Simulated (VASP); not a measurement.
# AlO2 (Pnma) in VASP: single point with PBE

Aim: the single point of AlO2 with PBE.

All numbers are computed with VASP 6.6.1; they aren't measurements. Logs are shortened: lines on timing, memory, paths and dates and some standing lists are left out, and cuts for length are marked.

## (1) The cell of the first run

Symmetry: Pnma, No. 62, orthorhombic system. The conventional cell has a = 9.440 Å, b = 2.840 Å, c = 4.420 Å, α = 90.00°, β = 90.00°, γ = 90.00°. Within 2.4 Å of Al (site symmetry m) lie 6 O at 1.84 to 2.02 Å. O (site symmetry m) has 3 Al at 1.84 to 1.86 Å within 2.4 Å. Within 2.9 Å of O (site symmetry m) lie 3 Al at 1.98 to 2.02 Å and 10 O at 2.49 to 2.84 Å.

## (2) Single point, PBE

INCAR reads:

```
SYSTEM = AlO2
PREC = Accurate
ENCUT = 600
EDIFF = 1E-6
ISMEAR = 0
SIGMA = 0.1
LREAL = .FALSE.
LASPH = .TRUE.
NELM = 120
ALGO = Normal
ISIF = 2
LWAVE = .FALSE.
LCHARG = .FALSE.
GGA = PE
NBANDS = 42
GGA_COMPAT = .FALSE.
```

KPOINTS reads:

```
regular mesh
0
G
  2 6 4
  0 0 0
```

POSCAR reads:

```
AlO2
1.0
    9.4400000000      0.0000000000      0.0000000000
    0.0000000000      2.8400000000      0.0000000000
    0.0000000000      0.0000000000      4.4200000000
Al O
4 8
Direct
    0.1460000000      0.2500000000      0.9520000000
    0.8540000000      0.7500000000      0.0480000000
    0.3540000000      0.7500000000      0.4520000000
    0.6460000000      0.2500000000      0.5480000000
    0.8010000000      0.2500000000      0.2870000000
    0.1990000000      0.7500000000      0.7130000000
    0.6990000000      0.7500000000      0.7870000000
    0.3010000000      0.2500000000      0.2130000000
    0.9440000000      0.2500000000      0.8020000000
    0.0560000000      0.7500000000      0.1980000000
    0.5560000000      0.7500000000      0.3020000000
    0.4440000000      0.2500000000      0.6980000000
```

Potentials or basis: VASP PAW PBE potentials, release 64 (Al, O).

On the command line:

```bash
cat potpaw_PBE.64/Al/POTCAR potpaw_PBE.64/O/POTCAR > POTCAR
mpirun -np 1 vasp_std > vasp.out
```

OUTCAR:

```text
SYSTEM = AlO2
   PREC = Accurate
   ENCUT = 600
   EDIFF = 1E-6
   ISMEAR = 0
   LREAL = .FALSE.
   LASPH = .TRUE.
   NELM = 120
   ISIF = 2
   GGA = PE

 ion  position               nearest neighbor table
   1  0.146  0.250  0.952-   6 1.84   6 1.84   8 1.86  10 1.98  10 1.98   9 2.02   2 3.13   2 3.13
                             3 3.28   3 3.28   3 3.28   3 3.28
   2  0.854  0.750  0.048-   5 1.84   5 1.84   7 1.86   9 1.98   9 1.98  10 2.02   1 3.13   1 3.13
                             4 3.28   4 3.28   4 3.28   4 3.28
   3  0.354  0.750  0.452-   8 1.84   8 1.84   6 1.86  12 1.98  12 1.98  11 2.02   4 3.13   4 3.13
                             1 3.28   1 3.28   1 3.28   1 3.28
   4  0.646  0.250  0.548-   7 1.84   7 1.84   5 1.86  11 1.98  11 1.98  12 2.02   3 3.13   3 3.13
                             2 3.28   2 3.28   2 3.28   2 3.28
   5  0.801  0.250  0.287-   2 1.84   2 1.84   4 1.86
   6  0.199  0.750  0.713-   1 1.84   1 1.84   3 1.86
   7  0.699  0.750  0.787-   4 1.84   4 1.84   2 1.86
   8  0.301  0.250  0.213-   3 1.84   3 1.84   1 1.86
   9  0.944  0.250  0.802-   2 1.98   2 1.98   1 2.02
  10  0.056  0.750  0.198-   1 1.98   1 1.98   2 2.02
  11  0.556  0.750  0.302-   4 1.98   4 1.98   3 2.02
  12  0.444  0.250  0.698-   3 1.98   3 1.98   4 2.02

  LATTYP: Found a simple orthorhombic cell.
 ALAT       =     2.8400000000
 B/A-ratio  =     1.5563380282
 C/A-ratio  =     3.3239436620

  Lattice vectors:

 A1 = (   0.0000000000,   2.8400000000,   0.0000000000)
 A2 = (   0.0000000000,   0.0000000000,   4.4200000000)
 A3 = (   9.4400000000,   0.0000000000,   0.0000000000)

Analysis of symmetry for initial positions (statically):
=====================================================================
 Subroutine PRICEL returns:
 Original cell was already a primitive cell.

 Routine SETGRP: Setting up the symmetry group for a
 simple orthorhombic supercell.

 Subroutine GETGRP returns: Found  8 space group operations
 (whereof  2 operations were pure point group operations)
 out of a pool of  8 trial point group operations.

The static configuration has the point symmetry S_2 .
 The point group associated with its full space group is D_2h.

Analysis of symmetry for dynamics (positions and initial velocities):
=====================================================================
 Subroutine PRICEL returns:
 Original cell was already a primitive cell.

 Routine SETGRP: Setting up the symmetry group for a
 simple orthorhombic supercell.

 Subroutine GETGRP returns: Found  8 space group operations
 (whereof  2 operations were pure point group operations)
 out of a pool of  8 trial point group operations.

The dynamic configuration has the point symmetry S_2 .
 The point group associated with its full space group is D_2h.

 Subroutine INISYM returns: Found  8 space group operations
 (whereof  2 operations are pure point group operations),
 and found     1 'primitive' translations

----------------------------------------------------------------------------------------

                                     Primitive cell

  volume of cell :     118.4984

  direct lattice vectors                    reciprocal lattice vectors
     9.440000000  0.000000000  0.000000000     0.105932203  0.000000000  0.000000000
     0.000000000  2.840000000  0.000000000     0.000000000  0.352112676  0.000000000
     0.000000000  0.000000000  4.420000000     0.000000000  0.000000000  0.226244344

  length of vectors
     9.440000000  2.840000000  4.420000000     0.105932203  0.352112676  0.226244344

  position of ions in fractional coordinates (direct lattice)
     0.146000000  0.250000000  0.952000000
     0.854000000  0.750000000  0.048000000
     0.354000000  0.750000000  0.452000000
     0.646000000  0.250000000  0.548000000
     0.801000000  0.250000000  0.287000000
     0.199000000  0.750000000  0.713000000
     0.699000000  0.750000000  0.787000000
     0.301000000  0.250000000  0.213000000
     0.944000000  0.250000000  0.802000000
     0.056000000  0.750000000  0.198000000
     0.556000000  0.750000000  0.302000000
     0.444000000  0.250000000  0.698000000

  ion indices of the primitive-cell ions
   primitive index   ion index
                 1           1
                 2           2
                 3           3
                 4           4
                 5           5
                 6           6
                 7           7
                 8           8
                 9           9
                10          10
                11          11
                12          12

----------------------------------------------------------------------------------------

 KPOINTS: regular mesh

Automatic generation of k-mesh.
 Grid dimensions read from file:
 generate k-points for:    2    6    4

 Generating k-lattice:

  Cartesian coordinates                     Fractional coordinates (reciprocal lattice)
     0.052966102  0.000000000  0.000000000     0.500000000  0.000000000  0.000000000
     0.000000000  0.058685446  0.000000000     0.000000000  0.166666667  0.000000000
     0.000000000  0.000000000  0.056561086     0.000000000  0.000000000  0.250000000

  Length of vectors
     0.052966102  0.058685446  0.056561086

  Shift w.r.t. Gamma in fractional coordinates (k-lattice)
     0.000000000  0.000000000  0.000000000

 Subroutine IBZKPT returns following result:
 ===========================================

 Found     24 irreducible k-points:

 Following reciprocal coordinates:
            Coordinates               Weight
  0.000000  0.000000  0.000000      1.000000
  0.500000  0.000000  0.000000      1.000000
  0.000000  0.166667  0.000000      2.000000
  0.500000  0.166667  0.000000      2.000000
  0.000000  0.333333  0.000000      2.000000
  0.500000  0.333333  0.000000      2.000000
[... 16 lines left out ...]
  0.000000  0.500000  0.500000      1.000000
  0.500000  0.500000  0.500000      1.000000
   k-points           NKPTS =     24   k-points in BZ     NKDIM =     24   number of bands    NBANDS=     42
   number of dos      NEDOS =    301   number of ions     NIONS =     12
   total plane-waves  NPLWV =  69120
   dimension x,y,z NGX =    80 NGY =   24 NGZ =   36
   dimension x,y,z NGXF=   160 NGYF=   48 NGZF=   72
   ions per type =               4   8
   NGX,Y,Z   is equivalent  to a cutoff of  14.09, 14.05, 13.54 a.u.
   NGXF,Y,Z  is equivalent  to a cutoff of  28.18, 28.10, 27.08 a.u.
 SYSTEM =  AlO2
   PREC   = accura    normal or accurate (medium, high low for compatibility)
   ISTART =      0    job   : 0-new  1-cont  2-samecut
   ICHARG =      2    charge: 1-file 2-atom 10-const
   ISPIN  =      1    spin polarized calculation?
   LNONCOLLINEAR =      F non collinear calculations
   LSORBIT =      F    spin-orbit coupling
   LASPH  =      T    aspherical Exc in radial PAW
   ENCUT  =  600.0 eV  44.10 Ry    6.64 a.u.  18.85  5.67  8.83*2*pi/ulx,y,z
   NELM   =    120;   NELMIN=  2; NELMDL= -5     # of ELM steps
   EDIFF  = 0.1E-05   stopping-criterion for ELM
   LREAL  =      F    real-space projection
   EDIFFG = 0.1E-04   stopping-criterion for IOM
   NSW    =      0    number of steps for IOM
   IBRION =     -1    ionic relax: 0-MD 1-quasi-New 2-CG
   NFREE  =      0    steps in history (QN), initial steepest desc. (CG)
   ISIF   =      2    stress and relaxation
   ISYM   =      2    0-nonsym 1-usesym 2-fastsym
   POTIM  = 0.5000    time-step for ionic-motion
   TEBEG  =    0.0;   TEEND  =   0.0 temperature during run
   PSTRESS=    0.0 pullay stress
   NELECT =      60.0000    total number of electrons
   NUPDOWN=      -1.0000    fix difference up-down
   EMIN   =  10.00;   EMAX   =-10.00  energy-range for DOS
   EFERMI =   0.00;   METHOD = LEGACY
   ISMEAR =     0;   SIGMA  =   0.10  broadening in eV -4-tet -1-fermi 0-gaus
   EFERMI_NEDOS =   21; number of points for ismear=-14 and -15
   IALGO  =     38    algorithm
   IMIX   =      4    mixing-type and parameters
     AMIX     =   0.40;   BMIX     =  1.00
     AMIX_MAG =   1.60;   BMIX_MAG =  1.00
  volume/ion in A,a.u.               =       9.87        66.64
  Fermi-wavevector in a.u.,A,eV,Ry     =   1.304831  2.465774 23.165073  1.702585
  Thomas-Fermi vector in A             =   2.435741
   LORBIT       =      0    0 simple, 1 ext, 2 COOP (PROOUT), +10 PAW based schemes
   GGA     = PE    functional components
   LHFCALC =     F    Hartree Fock is set to
   AEXX    =    0.0000 exact exchange contribution
   IVDW    =     0    specifies the selected vdW correction
   LEPSILON=     F    determine dielectric tensor
   LRPA    =     F    only Hartree local field effects (RPA)
 non-spin polarized calculation
 Gauss-broadening in eV      SIGMA  =   0.10
  energy-cutoff  :      600.00
  volume of cell :      118.50
 maximum number of plane-waves:      3983
 NGX is ok and might be reduce to    80

 number of electron      60.0000038 magnetization

 Free energy of the ion-electron system (eV)
  ---------------------------------------------------
  ext. energy  EPLUGINS =         0.00000000
  ---------------------------------------------------
  free energy    TOTEN  =       -79.38904037 eV

  energy without entropy =      -79.34480380  energy(sigma->0) =      -79.36692208

 E-fermi :   3.2378     XC(G=0): -10.7439

 val. band max:        3.2090010878   @ k =   0.5000   0.0000   0.0000
 cond. band min:       3.2665308934   @ k =   0.0000   0.5000   0.5000
 fundamental gap:      0.0575298056
 Fermi energy:         3.2377944487

 k-point     1 :       0.0000    0.0000    0.0000
  band No.  band energies     occupation
      1     -15.4036      2.00000
      2     -14.7150      2.00000
      3     -14.5433      2.00000
      4     -13.3387      2.00000
      5     -13.3062      2.00000
      6     -13.1731      2.00000
[... 34 lines left out ...]
     41      16.6357      0.00000
     42      17.3235      0.00000

 k-point     2 :       0.5000    0.0000    0.0000
  band No.  band energies     occupation
      1     -15.1999      2.00000
      2     -15.1999      2.00000
      3     -13.8713      2.00000
      4     -13.8713      2.00000
      5     -13.2207      2.00000
      6     -13.2207      2.00000
[... 34 lines left out ...]
     41      16.9437      0.00000
     42      16.9437      0.00000

 k-point     3 :       0.0000    0.1667    0.0000
  band No.  band energies     occupation
      1     -15.1563      2.00000
      2     -14.5195      2.00000
      3     -14.3457      2.00000
      4     -13.2793      2.00000
      5     -13.1899      2.00000
      6     -13.1069      2.00000
[... 34 lines left out ...]
     41      16.7404      0.00000
     42      16.7551      0.00000

 k-point     4 :       0.5000    0.1667    0.0000
  band No.  band energies     occupation
      1     -14.9653      2.00000
      2     -14.9653      2.00000
      3     -13.7372      2.00000
      4     -13.7372      2.00000
      5     -13.1419      2.00000
      6     -13.1419      2.00000
[... 844 lines left out ...]
     41      16.7613      0.00000
     42      16.7615      0.00000

 k-point    23 :       0.0000    0.5000    0.5000
  band No.  band energies     occupation
      1     -13.5181      2.00000
      2     -13.5181      2.00000
      3     -13.4700      2.00000
      4     -13.4700      2.00000
      5     -13.0322      2.00000
      6     -13.0322      2.00000
[... 34 lines left out ...]
     41      17.2904      0.00000
     42      17.2953      0.00000

 k-point    24 :       0.5000    0.5000    0.5000
  band No.  band energies     occupation
      1     -13.4954      2.00000
      2     -13.4954      2.00000
      3     -13.4954      2.00000
      4     -13.4954      2.00000
      5     -13.0005      2.00000
      6     -13.0005      2.00000
[... 34 lines left out ...]
     41      17.3075      0.00000
     42      17.3075      0.00000

------------------------ aborting loop because EDIFF is reached ----------------------------------------

  FORCE on cell =-STRESS in cart. coord.  units (eV):
  Direction    XX          YY          ZZ          XY          YZ          ZX
  --------------------------------------------------------------------------------------
  -------------------------------------------------------------------------------------
  Total       -1.3298632      2.7238238     -5.7736531      0.0000000      0.0000000      0.0000000
  in kB      -17.9806316     36.8279028    -78.0636161      0.0000000      0.0000000      0.0000000
  external PRESSURE =     -19.7387817 kB  Pullay stress =       0.0000000 kB

 VOLUME and BASIS-vectors are now :
 -----------------------------------------------------------------------------
  energy-cutoff  :      600.00
  volume of cell :      118.50
      direct lattice vectors                 reciprocal lattice vectors
     9.440000000  0.000000000  0.000000000     0.105932203  0.000000000  0.000000000
     0.000000000  2.840000000  0.000000000     0.000000000  0.352112676  0.000000000
     0.000000000  0.000000000  4.420000000     0.000000000  0.000000000  0.226244344

 POSITION                                       TOTAL-FORCE (eV/Angst)
 -----------------------------------------------------------------------------------
      1.37824      0.71000      4.20784        -0.696225      0.000000      0.382244
      8.06176      2.13000      0.21216         0.696225      0.000000     -0.382244
      3.34176      2.13000      1.99784         0.696225      0.000000      0.382244
      6.09824      0.71000      2.42216        -0.696225      0.000000     -0.382244
      7.56144      0.71000      1.26854        -0.406648     -0.000000      0.527477
      1.87856      2.13000      3.15146         0.406648      0.000000     -0.527477
      6.59856      2.13000      3.47854         0.406648     -0.000000      0.527477
      2.84144      0.71000      0.94146        -0.406648     -0.000000     -0.527477
      8.91136      0.71000      3.54484         0.397443      0.000000      1.161756
      0.52864      2.13000      0.87516        -0.397443     -0.000000     -1.161756
      5.24864      2.13000      1.33484        -0.397443     -0.000000      1.161756
      4.19136      0.71000      3.08516         0.397443     -0.000000     -1.161756
 -----------------------------------------------------------------------------------
    total drift:                                0.000000     -0.000000     -0.000000

  FREE ENERGIE OF THE ION-ELECTRON SYSTEM (eV)
  ---------------------------------------------------
  free  energy   TOTEN  =       -79.3890403671 eV

  energy  without entropy=      -79.3448037952  energy(sigma->0) =      -79.36692208
```

It took 3.8 min on 1 thread of Intel Xeon 8481C, shared host; peak memory 0.29 GiB.

Results:

```yaml
Free_energy: -79.3890 eV
Pressure: -2.0 GPa
Largest_force: 1.228 eV/Å
Band_gap_on_the_k_mesh: zero (bands 30 and 31 overlap by 0.54 eV)
```

Forces on the atoms (eV/Å):
```
Al  -0.696  0.000  0.382
Al   0.696  0.000 -0.382
Al   0.696  0.000  0.382
Al  -0.696  0.000 -0.382
O   -0.407  0.000  0.527
O    0.407  0.000 -0.527
O    0.407  0.000  0.527
O   -0.407  0.000 -0.527
O    0.397  0.000  1.162
O   -0.397  0.000 -1.162
O   -0.397  0.000  1.162
O    0.397  0.000 -1.162
```

Stress tensor (GPa, compression positive):
```
-1.80  0.00  0.00
 0.00  3.68  0.00
 0.00  0.00 -7.81
```

Caveat: the k points lie up to 0.37 Å⁻¹ apart, too coarse for converged energies and pressures of a metal; forces of over 1 eV/Å act on the atoms, so gaps and moduli don't describe the material at rest.

The gap in the log of VASP goes by the Fermi energy; the results here count the filled bands.